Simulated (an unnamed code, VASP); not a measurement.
## One calculation of W, two programs

The input INCAR:

```
SYSTEM = W
ALGO     = Normal         ! electronic algorithm
EDIFF    = 1E-6           ! SCF threshold, eV
ENCUT    = 520            ! plane-wave cutoff, eV
ISIF     = 2              ! what is computed and relaxed
ISMEAR   = -1             ! smearing method
LASPH    = .True.         ! aspherical terms in the spheres
LCHARG   = .False.        ! write CHGCAR
LREAL    = .False.        ! projectors in reciprocal space
LWAVE    = .False.        ! write WAVECAR
NBANDS   = 13             ! bands
NELM     = 80             ! most SCF steps
PREC     = Accurate       ! precision mode
SIGMA    = 0.1            ! smearing width, eV
```

File KPOINTS:

```
k-points
0
Gamma
  5 5 5
  0 0 0
```

File POSCAR:

```
W
1.0
   -1.5676867250      1.5676867250      1.5676867250
    1.5676867250     -1.5676867250      1.5676867250
    1.5676867250      1.5676867250     -1.5676867250
W
1
Direct
    0.0000000000      0.0000000000      0.0000000000
```

Input for the unnamed code:

```yaml
crystal:
  lattice:
    - [-1.567686725, 1.567686725, 1.567686725]
    - [1.567686725, -1.567686725, 1.567686725]
    - [1.567686725, 1.567686725, -1.567686725]
  atoms:
    - { symbol: W, position: [0.0, 0.0, 0.0] }
hamiltonian:
  xc: lda
  pseudopotentials:
    kind: paw
    paw:
      W: "pseudopotentials/W.paw"
basis:
  ecutwfc: 420
  fft_grid_basis: typed
kpoints:
  mp_grid: { grid: [5, 5, 5], shift: [0, 0, 0] }
magnetization:
  spin_polarized: false
scf:
  occupations: { method: fermi_dirac, width: 0.1 }
  lower_state_search: "off"
output:
  stress: true
  write_density: true
  write_potential: true
  elf: true
  volumetric_format: npy
```

Alike in both runs: task single point; functional LDA; k mesh 5 × 5 × 5; occupations fermi-dirac, width 0.1 eV; no spin polarisation.

|  | VASP | unnamed code |
| --- | --- | --- |
| version | VASP 6.6.1 | unnamed code |
| potentials or method | VASP PAW LDA potentials, release 64 (W_sv), cutoff 520 eV | plane waves (420 eV) with PAW, scalar-relativistic |
| valence electrons in the cell | 14 | 14 |

VASP gave:

```
pressure (GPa) : 2.1
```

**Question.** What did the unnamed code give for the same quantities?

**Answer.** Pressure (GPa): 0.1.

LDA's correlation is that of Perdew and Zunger in VASP and of Perdew and Wang (1992) in the unnamed code.

The k mesh is coarse, so the values compare programs but aren't converged. Spin-orbit coupling is off throughout.

Cost of the runs:

|  | unnamed code | VASP |
| --- | --- | --- |
| wall time | 0.3 s | not given |
| run on | 2 threads | 1 core |
| processor | Arm Neoverse V2 | Intel Xeon 6975P-C (Granite Rapids) |
| launch command | `dft run input.yaml --threads 2 --pin off --max-ram 5120MiB --backend cpu --events-out ev --progress --plain --runs-dir out` | `mpirun -np 1 vasp_std > vasp.out` |

Each run was timed once on a host shared with other jobs, which can slow it. A time includes anything else that the run computed. The unnamed code was a development build.
